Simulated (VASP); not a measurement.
A run of VASP 6.6.1 is set up as follows.

The input INCAR:

```
SYSTEM = ZrSi7
PREC     = Accurate       ! precision mode
ENCUT    = 500            ! plane-wave cutoff, eV
EDIFF    = 1E-6           ! SCF threshold, eV
ISMEAR   = 0              ! smearing method
SIGMA    = 0.1            ! smearing width, eV
LREAL    = .FALSE.        ! projectors in reciprocal space
LASPH    = .TRUE.         ! aspherical terms in the spheres
NELM     = 120            ! most SCF steps
ALGO     = Normal         ! electronic algorithm
ISIF     = 2              ! what is computed and relaxed
LWAVE    = .FALSE.        ! write WAVECAR
LCHARG   = .FALSE.        ! write CHGCAR
GGA      = PE             ! functional
NBANDS   = 30             ! bands
GGA_COMPAT= .FALSE.
```

KPOINTS

```
regular mesh
0
G
  4 4 2
  0 0 0
```

POSCAR

```
ZrSi7
1.0
    3.7731524784      0.0000000000      0.0000000000
    0.0000000000      3.7731524784      0.0000000000
    0.0000000000      0.0000000000      8.5671824816
Zr Si
1 7
Direct
    0.0000000000      0.0000000000      0.0000000000
    0.5000000000      0.5000000000      0.0000000000
    0.0000000000      0.5000000000      0.2596073210
    0.5000000000      0.0000000000      0.2596073210
    0.0000000000      0.5000000000      0.7403926790
    0.5000000000      0.0000000000      0.7403926790
    0.0000000000      0.0000000000      0.5000000000
    0.5000000000      0.5000000000      0.5000000000
```

Potentials or basis: VASP PAW PBE potentials, release 64 (Zr_sv, Si).

Command:

```bash
$ cat potpaw_PBE.64/Zr_sv/POTCAR potpaw_PBE.64/Si/POTCAR > POTCAR
$ mpirun -np 1 vasp_std > vasp.out
```

Task: Predict the band gap on the k mesh.

Result: Zero (bands 20 and 21 overlap by 0.18 eV).

Task: What does it give for the pressure?

Result: 0.3 GPa.

Stress tensor (GPa, compression positive):
```
0.19 0.00 0.00
0.00 0.19 0.00
0.00 0.00 0.52
```

Caveat: the k points lie up to 0.42 Å⁻¹ apart.

The PBE single point behind this (8 atoms in its input) took 56 s of wall time on one MPI rank of Intel Xeon (Emerald Rapids). The host was shared, so the time is rough.
